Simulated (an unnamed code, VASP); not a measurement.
## Two plane-wave programs on C

INCAR

```
SYSTEM = C
ALGO = Normal ; EDIFF = 1E-6
ENCUT = 520 ; ISIF = 2
ISMEAR = 0 ; LASPH = .True.
LCHARG = .False. ; LREAL = .False.
LWAVE = .False. ; NBANDS = 11
NELM = 60 ; PREC = Accurate
SIGMA = 0.05
```

Contents of KPOINTS:

```
k-points
0
Gamma
  12 12 12
  0 0 0
```

Contents of POSCAR:

```
C
1.0
    0.0000000000      1.6961807435      1.9136311148
    1.6961807435      0.0000000000      1.9136311148
    1.6961807435      1.6961807435      0.0000000000
C
2
Direct
    0.5000000000      0.5000000000      0.5000000000
    0.7500000000      0.7500000000      0.7500000000
```

Input for the unnamed code:

```yaml
crystal:
  lattice:
    - [0.0, 1.6961807435, 1.9136311148]
    - [1.6961807435, 0.0, 1.9136311148]
    - [1.6961807435, 1.6961807435, 0.0]
  atoms:
    - { symbol: C, position: [0.5, 0.5, 0.5] }
    - { symbol: C, position: [0.75, 0.75, 0.75] }
basis:
  ecutwfc: 520.0
kpoints:
  mp_grid: { grid: [12, 12, 12] }
hamiltonian:
  xc: lda
  pseudopotentials: { kind: paw, paw: { folder: soft_1 } }
scf:
  occupations: { method: gaussian, width: 0.05 }
output:
  forces: true
  stress: true
  eigenvalues: true
```

Alike in both runs: task single point; functional LDA; k mesh 12 × 12 × 12; occupations gaussian, width 0.05 eV; no spin polarisation.

|  | VASP | unnamed code |
| --- | --- | --- |
| version | VASP 6.6.1 | unnamed code |
| potentials or method | VASP PAW LDA potentials, release 64 (C), cutoff 520 eV | scalar-relativistic, plane waves, PAW |
| valence electrons in the cell | 8 | 8 |

|  | VASP | unnamed code | unnamed code less VASP |
| --- | --- | --- | --- |
| gap on the k mesh at the Fermi level (eV) | 2.67 | 2.68 | +0.011 |
| least direct gap on the mesh (eV) | 4.57 | 4.56 | -0.002 |
| pressure (GPa) | 2.0 | 0.4 | -1.66 |
| traceless stress, the component that is largest in VASP (GPa) | -85.81 | -85.93 | -0.119 |

LDA's correlation is that of Perdew and Zunger in VASP and of Perdew and Wang (1992) in the unnamed code.

Run times:

|  | unnamed code | VASP |
| --- | --- | --- |
| wall time | 1.1 s | not given |
| run on | 1 thread | 1 core |
| processor | Arm Neoverse V2 | Intel Xeon 6975P-C |
| launch command | `dft run input.yaml --threads 1 --pin off --max-ram 2048MiB --backend cpu --events-out ev --progress --plain --runs-dir out` | `mpirun -np 1 vasp_std > vasp.out` |

Each run was timed once on a shared host, so it is rough. A run may also have computed things that aren't shown. The unnamed code was a development build. These times show the scale of the cost.
